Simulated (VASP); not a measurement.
# NiSb (P6_3/mmc) in VASP: relaxation of cell and atoms with PBE

Aim: the relaxation of cell and atoms of NiSb with PBE.

Program: VASP 6.6.1. These are calculated values, not measurements. Logs are shortened: lines on timing, memory, paths and dates and some standing lists are left out, and cuts for length are marked.

### Step 1. The cell of the first run

Symmetry: P6_3/mmc, No. 194, hexagonal system. Conventional cell: a = 3.928 Å, b = 3.928 Å, c = 5.120 Å, α = 90.00°, β = 90.00°, γ = 120.00°. Ni (site symmetry -3m) has 2 Ni at 2.56 Å and 6 Sb at 2.60 Å within 3.4 Å. Within 3.5 Å of Sb (site symmetry -6m2) lie 6 Ni at 2.60 Å and 6 Sb at 3.42 Å.

### Step 2. Relaxation of cell and atoms, PBE, collinear spin, ferromagnetic start

INCAR

```
  PREC = Accurate
  ENCUT = 600
  EDIFF = 1E-6
  ISMEAR = -1
  SIGMA = 0.05
  LREAL = False
  LASPH = True
  NELM = 150
  ALGO = Normal
  ISIF = 3
  LWAVE = False
  LCHARG = False
  ISPIN = 2
  MAGMOM = 1.5 1.5 0 0
  LORBIT = 11
  LMAXMIX = 4
  GGA = PE
  IBRION = 2
  NSW = 100
  EDIFFG = -0.005
```

KPOINTS

```
regular mesh
0
Gamma
  10 10 7
```

POSCAR

```
NiSb
1.0
    3.9280000000      0.0000000000      0.0000000000
   -1.9640000000      3.4017477861      0.0000000000
    0.0000000000      0.0000000000      5.1200000000
Ni Sb
2 2
Direct
    0.0000000000      0.0000000000      0.0000000000
    0.0000000000      0.0000000000      0.5000000000
    0.3333333333      0.6666666667      0.2500000000
    0.6666666667      0.3333333333      0.7500000000
```

Potentials or basis: VASP PAW PBE potentials, release 64 (Ni, Sb).

The run is started by

```
$ cat potpaw_PBE.64/Ni/POTCAR potpaw_PBE.64/Sb/POTCAR > POTCAR
$ mpirun -np 1 vasp_std > vasp.out
```

OUTCAR:

```text
PREC = Accurate
   ENCUT = 600
   EDIFF = 1E-6
   ISMEAR = -1
   LREAL = False
   LASPH = True
   NELM = 150
   ISIF = 3
   ISPIN = 2
   LORBIT = 11
   GGA = PE
   IBRION = 2
   NSW = 100
   EDIFFG = -0.005

 ion  position               nearest neighbor table
   1  0.000  0.000  0.000-   2 2.56   2 2.56   4 2.60   3 2.60   4 2.60   3 2.60   4 2.60   3 2.60

   2  0.000  0.000  0.500-   1 2.56   1 2.56   4 2.60   3 2.60   4 2.60   3 2.60   4 2.60   3 2.60

   3  0.333  0.667  0.250-   1 2.60   2 2.60   1 2.60   2 2.60   1 2.60   2 2.60   4 3.42   4 3.42
                             4 3.42   4 3.42   4 3.42   4 3.42
   4  0.667  0.333  0.750-   1 2.60   2 2.60   1 2.60   2 2.60   1 2.60   2 2.60   3 3.42   3 3.42
                             3 3.42   3 3.42   3 3.42   3 3.42

  LATTYP: Found a hexagonal cell.
 ALAT       =     3.9280000000
 C/A-ratio  =     1.3034623218

  Lattice vectors:

 A1 = (   3.9280000000,   0.0000000000,   0.0000000000)
 A2 = (  -1.9640000000,   3.4017477861,   0.0000000000)
 A3 = (   0.0000000000,   0.0000000000,   5.1200000000)

Analysis of symmetry for initial positions (statically):
=====================================================================
 Subroutine PRICEL returns:
 Original cell was already a primitive cell.

 Routine SETGRP: Setting up the symmetry group for a
 hexagonal supercell.

 Subroutine GETGRP returns: Found 24 space group operations
 (whereof 12 operations were pure point group operations)
 out of a pool of 24 trial point group operations.

The static configuration has the point symmetry D_3d.
 The point group associated with its full space group is D_6h.

Analysis of symmetry for dynamics (positions and initial velocities):
=====================================================================
 Subroutine PRICEL returns:
 Original cell was already a primitive cell.

 Routine SETGRP: Setting up the symmetry group for a
 hexagonal supercell.

 Subroutine GETGRP returns: Found 24 space group operations
 (whereof 12 operations were pure point group operations)
 out of a pool of 24 trial point group operations.

The dynamic configuration has the point symmetry D_3d.
 The point group associated with its full space group is D_6h.

Analysis of structural, dynamic, and magnetic symmetry:
=====================================================================
 Subroutine PRICEL returns:
 Original cell was already a primitive cell.

 Routine SETGRP: Setting up the symmetry group for a
 hexagonal supercell.

 Subroutine GETGRP returns: Found 24 space group operations
 (whereof 12 operations were pure point group operations)
 out of a pool of 24 trial point group operations.

The overall configuration has the point symmetry D_3d.
 The point group associated with its full space group is D_6h.

 Subroutine INISYM returns: Found 24 space group operations
 (whereof 12 operations are pure point group operations),
 and found     1 'primitive' translations

----------------------------------------------------------------------------------------

                                     Primitive cell

  volume of cell :      68.4138

  direct lattice vectors                    reciprocal lattice vectors
     3.928000000  0.000000000  0.000000000     0.254582485  0.146983266  0.000000000
    -1.964000000  3.401747786  0.000000000     0.000000000  0.293966532  0.000000000
     0.000000000  0.000000000  5.120000000     0.000000000  0.000000000  0.195312500

  length of vectors
     3.928000000  3.928000000  5.120000000     0.293966532  0.293966532  0.195312500

  position of ions in fractional coordinates (direct lattice)
     0.000000000  0.000000000  0.000000000
     0.000000000  0.000000000  0.500000000
     0.333333333  0.666666667  0.250000000
     0.666666667  0.333333333  0.750000000

  ion indices of the primitive-cell ions
   primitive index   ion index
                 1           1
                 2           2
                 3           3
                 4           4

----------------------------------------------------------------------------------------

 KPOINTS: regular mesh

Automatic generation of k-mesh.
 Grid dimensions read from file:
 generate k-points for:   10   10    7

 Generating k-lattice:

  Cartesian coordinates                     Fractional coordinates (reciprocal lattice)
     0.025458248  0.014698327  0.000000000     0.100000000  0.000000000  0.000000000
     0.000000000  0.029396653  0.000000000     0.000000000  0.100000000  0.000000000
     0.000000000  0.000000000  0.027901786     0.000000000  0.000000000  0.142857143

  Length of vectors
     0.029396653  0.029396653  0.027901786

  Shift w.r.t. Gamma in fractional coordinates (k-lattice)
     0.000000000  0.000000000  0.000000000

 Subroutine IBZKPT returns following result:
 ===========================================

 Found     56 irreducible k-points:

 Following reciprocal coordinates:
            Coordinates               Weight
  0.000000  0.000000  0.000000      1.000000
  0.100000  0.000000  0.000000      6.000000
  0.200000  0.000000  0.000000      6.000000
  0.300000  0.000000  0.000000      6.000000
  0.400000  0.000000  0.000000      6.000000
  0.500000  0.000000  0.000000      3.000000
[... 16 lines left out ...]
  0.300000  0.100000  0.142857     24.000000
  0.400000  0.100000  0.142857     24.000000
 [... further k-points ...]
   k-points           NKPTS =     56   k-points in BZ     NKDIM =     56   number of bands    NBANDS=     21
   number of dos      NEDOS =    301   number of ions     NIONS =      4
   total plane-waves  NPLWV =  43008
   dimension x,y,z NGX =    32 NGY =   32 NGZ =   42
   dimension x,y,z NGXF=    64 NGYF=   64 NGZF=   84
   ions per type =               2   2
   NGX,Y,Z   is equivalent  to a cutoff of  13.54, 13.54, 13.64 a.u.
   NGXF,Y,Z  is equivalent  to a cutoff of  27.09, 27.09, 27.27 a.u.
 SYSTEM =  unknown system
   PREC   = accura    normal or accurate (medium, high low for compatibility)
   ISTART =      0    job   : 0-new  1-cont  2-samecut
   ICHARG =      2    charge: 1-file 2-atom 10-const
   ISPIN  =      2    spin polarized calculation?
   LNONCOLLINEAR =      F non collinear calculations
   LSORBIT =      F    spin-orbit coupling
   LASPH  =      T    aspherical Exc in radial PAW
   ENCUT  =  600.0 eV  44.10 Ry    6.64 a.u.   7.85  7.85 10.23*2*pi/ulx,y,z
   NELM   =    150;   NELMIN=  2; NELMDL= -5     # of ELM steps
   EDIFF  = 0.1E-05   stopping-criterion for ELM
   LREAL  =      F    real-space projection
   EDIFFG = -.5E-02   stopping-criterion for IOM
   NSW    =    100    number of steps for IOM
   IBRION =      2    ionic relax: 0-MD 1-quasi-New 2-CG
   NFREE  =      1    steps in history (QN), initial steepest desc. (CG)
   ISIF   =      3    stress and relaxation
   ISYM   =      2    0-nonsym 1-usesym 2-fastsym
   POTIM  = 0.5000    time-step for ionic-motion
   TEBEG  =    0.0;   TEEND  =   0.0 temperature during run
   PSTRESS=    0.0 pullay stress
   NELECT =      30.0000    total number of electrons
   NUPDOWN=      -1.0000    fix difference up-down
   EMIN   =  10.00;   EMAX   =-10.00  energy-range for DOS
   EFERMI =   0.00;   METHOD = LEGACY
   ISMEAR =    -1;   SIGMA  =   0.05  broadening in eV -4-tet -1-fermi 0-gaus
   EFERMI_NEDOS =   21; number of points for ismear=-14 and -15
   IALGO  =     38    algorithm
   IMIX   =      4    mixing-type and parameters
     AMIX     =   0.40;   BMIX     =  1.00
     AMIX_MAG =   1.60;   BMIX_MAG =  1.00
  volume/ion in A,a.u.               =      17.10       115.42
  Fermi-wavevector in a.u.,A,eV,Ry     =   1.243753  2.350352 21.047138  1.546921
  Thomas-Fermi vector in A             =   2.378050
   LORBIT       =     11    0 simple, 1 ext, 2 COOP (PROOUT), +10 PAW based schemes
   GGA     = PE    functional components
   LHFCALC =     F    Hartree Fock is set to
   AEXX    =    0.0000 exact exchange contribution
   IVDW    =     0    specifies the selected vdW correction
   LEPSILON=     F    determine dielectric tensor
   LRPA    =     F    only Hartree local field effects (RPA)
 conjugate gradient relaxation of ions
 spin polarized calculation
  energy-cutoff  :      600.00
  volume of cell :       68.41
 maximum number of plane-waves:      2296
 NGX is ok and might be reduce to    32

--------------------------------------- Ionic step        1  -------------------------------------------

 number of electron      30.0000012 magnetization      -0.0035172

 number of electron      30.0000012 magnetization       0.0021156

 Free energy of the ion-electron system (eV)
  ---------------------------------------------------
  ext. energy  EPLUGINS =         0.00000000
  ---------------------------------------------------
  free energy    TOTEN  =       -20.29147927 eV

  energy without entropy =      -20.27267473  energy(sigma->0) =      -20.28207700

 E-fermi :  10.0423     XC(G=0): -11.5317

 val. band max:       10.0300640748   @ k =   0.4000   0.0000   0.1429
 cond. band min:      10.0432880525   @ k =   0.2000   0.2000   0.2857
 fundamental gap:      0.0132239778
 Fermi energy:        10.0423263109

 spin component 1

 k-point     1 :       0.0000    0.0000    0.0000
  band No.  band energies     occupation
      1      -2.9317      1.00000
      2       1.6365      1.00000
      3       3.8010      1.00000
      4       6.1231      1.00000
      5       6.1231      1.00000
      6       6.8879      1.00000
[... 565 lines left out ...]
     20      15.2118      0.00000
     21      15.8589      0.00000

 [... further k-points ...]

 spin component 2

 k-point     1 :       0.0000    0.0000    0.0000
  band No.  band energies     occupation
      1      -2.9315      1.00000
      2       1.6367      1.00000
      3       3.8013      1.00000
      4       6.1235      1.00000
      5       6.1235      1.00000
      6       6.8884      1.00000
[... 565 lines left out ...]
     20      15.2120      0.00000
     21      15.8592      0.00000

 [... further k-points ...]

------------------------ aborting loop because EDIFF is reached ----------------------------------------

  FORCE on cell =-STRESS in cart. coord.  units (eV):
  Direction    XX          YY          ZZ          XY          YZ          ZX
  --------------------------------------------------------------------------------------
  -------------------------------------------------------------------------------------
  Total        1.6470954      1.6470954      1.5208706      0.0000000      0.0000000      0.0000000
  in kB       38.5732093     38.5732093     35.6171608      0.0000000      0.0000000      0.0000000
  external PRESSURE =      37.5878598 kB  Pullay stress =       0.0000000 kB
[... 99 lines left out ...]
  FREE ENERGIE OF THE ION-ELECTRON SYSTEM (eV)
  ---------------------------------------------------
  free  energy   TOTEN  =       -20.3153008152 eV

  energy  without entropy=      -20.2958390613  energy(sigma->0) =      -20.30556994

[... ionic steps 4 to 11 ...]

--------------------------------------- Ionic step       12  -------------------------------------------

 number of electron      30.0000015 magnetization       0.0000000

------------------------ aborting loop because EDIFF is reached ----------------------------------------
[... 75 lines left out ...]
 number of electron      30.0000015 magnetization       0.0000000

 number of electron      30.0000015 magnetization      -0.0000000

 Free energy of the ion-electron system (eV)
  ---------------------------------------------------
  ext. energy  EPLUGINS =         0.00000000
  ---------------------------------------------------
  free energy    TOTEN  =       -20.31532793 eV

  energy without entropy =      -20.29573286  energy(sigma->0) =      -20.30553040

 E-fermi :   9.5779     XC(G=0): -11.3784

 val. band max:        9.5646764854   @ k =   0.4000   0.1000   0.4286
 cond. band min:       9.5843390990   @ k =   0.1000   0.0000   0.1429
 fundamental gap:      0.0196626136
 Fermi energy:         9.5778581675

 spin component 1

 k-point     1 :       0.0000    0.0000    0.0000
  band No.  band energies     occupation
      1      -3.1297      1.00000
      2       1.2488      1.00000
      3       3.5573      1.00000
      4       5.8216      1.00000
      5       5.8216      1.00000
      6       6.5749      1.00000
[... 565 lines left out ...]
     20      14.6253      0.00000
     21      15.3128      0.00000

 [... further k-points ...]

 spin component 2

 k-point     1 :       0.0000    0.0000    0.0000
  band No.  band energies     occupation
      1      -3.1297      1.00000
      2       1.2488      1.00000
      3       3.5573      1.00000
      4       5.8216      1.00000
      5       5.8216      1.00000
      6       6.5749      1.00000
[... 565 lines left out ...]
     20      14.6253      0.00000
     21      15.3128      0.00000

 [... further k-points ...]

------------------------ aborting loop because EDIFF is reached ----------------------------------------

  FORCE on cell =-STRESS in cart. coord.  units (eV):
  Direction    XX          YY          ZZ          XY          YZ          ZX
  --------------------------------------------------------------------------------------
  -------------------------------------------------------------------------------------
  Total       -0.0040121     -0.0040121     -0.0162148      0.0000000      0.0000000      0.0000000
  in kB       -0.0911116     -0.0911116     -0.3682285      0.0000000      0.0000000      0.0000000
  external PRESSURE =      -0.1834839 kB  Pullay stress =       0.0000000 kB
[... 19 lines left out ...]
  FREE ENERGIE OF THE ION-ELECTRON SYSTEM (eV)
  ---------------------------------------------------
  free  energy   TOTEN  =       -20.3153279317 eV

  energy  without entropy=      -20.2957328596  energy(sigma->0) =      -20.30553040

 reached required accuracy - stopping structural energy minimisation

 total charge

# of ion       s       p       d       tot
------------------------------------------
    1        0.439   0.458   8.450   9.348
    2        0.439   0.458   8.450   9.348
    3        1.136   1.204   0.070   2.410
    4        1.136   1.204   0.070   2.410
--------------------------------------------------
tot          3.152   3.324  17.041  23.516

 magnetization (x)

# of ion       s       p       d       tot
------------------------------------------
    1       -0.000  -0.000   0.000   0.000
    2       -0.000  -0.000   0.000   0.000
    3        0.000   0.000  -0.000   0.000
    4        0.000   0.000  -0.000   0.000
--------------------------------------------------
tot          0.000   0.000   0.000   0.000
```

Wall time 24 min (1 thread of Oxide Virtual Turin-like, shared host); peak memory 0.31 GiB.

Results:

```yaml
Free_energy: -20.3153 eV
Relaxed_volume: 17.64 Å³/atom
Relaxed_cell: a = 3.971 Å, b = 3.971 Å, c = 5.166 Å, α = 90.00°, β = 90.00°, γ = 120.00°
Space_group_after_relaxing_to_0.1_Å: P6_3/mmc (No. 194)
Energy_gained_by_relaxing: 6.0 meV/atom
Ionic_steps: 14
Pressure_after_relaxing: 0.0 GPa
Band_gap_on_the_k_mesh: zero (filled and empty bands overlap)
Net_moment: 0.00 μB per cell
Valence_electrons_inside_the_program's_atomic_spheres: Ni 9.35; Sb 2.41
```

Step by step:
```tsv
step	energy change (eV)	largest force (eV/Å)	pressure (GPa)	volume (Å³)
1	0.0000	0.0000	3.76	68.41
2	-0.0065	0.0000	-2.78	72.46
3	-0.0238	0.0000	0.15	70.53
4	-0.0238	0.0000	-0.11	70.63
5	-0.0238	0.0000	-0.07	70.59
6	-0.0238	0.0000	0.04	70.52
7	-0.0238	0.0000	0.06	70.52
8	-0.0238	0.0000	0.10	70.53
9	-0.0238	0.0000	-0.02	70.56
10	-0.0238	0.0000	-0.09	70.54
11	-0.0238	0.0000	-0.04	70.54
12	-0.0238	0.0000	0.01	70.53
13	-0.0238	0.0000	-0.03	70.54
14	-0.0238	0.0000	-0.02	70.55
```

Final structure:
```
Ni Sb
1.0
     3.97108    0.00000    0.00000
    -1.98554    3.43906    0.00000
     0.00000    0.00000    5.16604
Ni Sb
2 2
Direct
  0.00000 0.00000 0.00000
  0.00000 0.00000 0.50000
  0.33333 0.66667 0.25000
  0.66667 0.33333 0.75000
```

Caveat: the moments typed at the start vanished in this run; spin-orbit coupling is left out, which moves the levels of the heavy elements.
